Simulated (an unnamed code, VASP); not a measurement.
Two plane-wave programs on SbBr

```
Sb Br
1.0
     3.57045    0.00000    0.00000
    -1.78523    3.09210    0.00000
     0.00000    0.00000    5.57002
Sb Br
1 1
Direct
  0.00000 0.00000 0.00000
  0.00000 0.00000 0.50000
```

Alike in both runs: task relaxation of cell and atoms; functional PBE; k mesh 18 × 18 × 10; occupations gaussian, width 0.1 eV; no spin polarisation.

```csv
,VASP,unnamed code
version,VASP 6.6.1,unnamed code
potentials or method,"VASP PAW PBE potentials, release 64 (Sb, Br)","scalar-relativistic, plane waves, PAW"
plane-wave cutoff (eV),600,420
valence electrons in the cell,12,22
```

|  | VASP | unnamed code | unnamed code less VASP |
| --- | --- | --- | --- |
| gap on the k mesh at the Fermi level, each at its own relaxed structure (eV) | none | none | - |
| relaxed volume (Å³/atom) | 30.08 | 30.15 | +0.070 |
| relaxed length of the cell vector where the two differ most in proportion (Å) | 5.543 | 5.548 | +0.0054 |

A gap of «none» marks a metal or a gap that the smearing closes. VASP's potentials hold 12 valence electrons a cell and the unnamed code's 22, so a difference there can come from the potentials and not from the codes.

Neither program's run includes spin-orbit coupling.

Run times:

|  | VASP | unnamed code |
| --- | --- | --- |
| wall time | not given | 117 s |
| run on | 1 core | 1 thread |
| processor | Intel Xeon Platinum 8559C (Emerald Rapids) | AMD EPYC 7571 |
| launch command | `mpirun -np 1 vasp_std > vasp.out` | `dft run input.yaml --threads 1 --pin off --max-ram 2560MiB --backend cpu --events-out ev --progress --plain --runs-dir out` |

Each run was timed once on a host shared with other jobs, which can slow it. The unnamed code's time covers its whole relaxation, of 4 steps. The unnamed code was a development build. These times show the scale of the cost.
